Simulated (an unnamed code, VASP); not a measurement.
GaSb in VASP and in the unnamed code

The input POSCAR:

```
GaSb
1.0
    0.0000000000      3.0590005565      3.0590005565
    3.0590005565      0.0000000000      3.0590005565
    3.0590005565      3.0590005565      0.0000000000
Ga Sb
1 1
Direct
    0.0000000000      0.0000000000      0.0000000000
    0.7500000000      0.7500000000      0.7500000000
```

INCAR.step1

```
PREC = Accurate
ENCUT = 520
EDIFF = 1E-5
ISMEAR = 0
SIGMA = 0.05
LREAL = F
LASPH = T
NELM = 80
ALGO = Normal
ISIF = 2
LWAVE = T
GGA = PE
NBANDS = 16
```

Contents of INCAR.step2:

```
PREC = Accurate
ENCUT = 520
EDIFF = 1E-6
ISMEAR = 0
SIGMA = 0.05
LREAL = F
LASPH = T
NELM = 80
ALGO = Normal
ISIF = 2
LWAVE = F
LCHARG = T
METAGGA = R2SCAN
LHFCALC = T
AEXX = 0.15
LMIXTAU = T
PRECFOCK = Normal
LELF = T
LVHAR = T
ISTART = 1
NBANDS = 16
```

The input KPOINTS:

```
Automatic mesh
0
Gamma
  6 6 6
```

Input for the unnamed code:

```yaml
crystal:
  lattice:
    - [0.0, 3.0590005565, 3.0590005565]
    - [3.0590005565, 0.0, 3.0590005565]
    - [3.0590005565, 3.0590005565, 0.0]
  atoms:
    - { symbol: Ga, position: [0.0, 0.0, 0.0] }
    - { symbol: Sb, position: [0.75, 0.75, 0.75] }
basis:
  ecutwfc: 500
  ecutrho_ratio: 4
kpoints:
  mp_grid: { grid: [6, 6, 6] }
hamiltonian:
  xc: { exchange: r2scan, correlation: r2scan, exx: { coeff: 0.15 } }
scf:
  occupations: { method: gaussian, width: 0.05 }
  n_extra_bands: 9
output:
  forces: true
  stress: true
  eigenvalues: true
  populations: true
  dos: { projected: true, de: 0.02 }
```

Alike in both runs: task single point; functional r2SCAN-based global hybrid with a share of 0.15 of exact exchange; k mesh 6 × 6 × 6; occupations gaussian, width 0.05 eV; no spin polarisation.

|  | VASP | unnamed code |
| --- | --- | --- |
| version | VASP 6.6.1 | unnamed code |
| potentials or method | VASP PAW PBE potentials, release 64 (Ga_d, Sb) | scalar-relativistic, plane waves, PAW |
| plane-wave cutoff (eV) | 520 | 500 |
| valence electrons in the cell | 18 | 28 |

The unnamed code gave:

- gap on the k mesh at the Fermi level (eV): 1.14
- least direct gap on the mesh (eV): 1.14
- pressure (GPa): -0.3

**Question.** Estimate VASP's values.

**Answer.** gap on the k mesh at the Fermi level (eV): 1.15; least direct gap on the mesh (eV): 1.15; pressure (GPa): -0.5.

VASP's potentials were made for PBE, not for r2SCAN-based global hybrid. VASP's potentials hold 18 valence electrons a cell and the unnamed code's 28, so a difference there can come from the potentials and not from the codes. The unnamed code's warnings: stress exchange threshold loose, stress scf threshold loose.

Spin-orbit coupling is off throughout.

Run times:

- unnamed code: 25 s of wall time on 4 threads of an Arm Neoverse V1, started by `dft run input.yaml --threads 4 --pin off --max-ram 8192MiB --backend cpu --events-out ev --progress --plain --runs-dir out`.

Each run was timed once on a host shared with other jobs, which can slow it. A run may also have computed things that aren't shown. The unnamed code was a development build. These times show the scale of the cost.
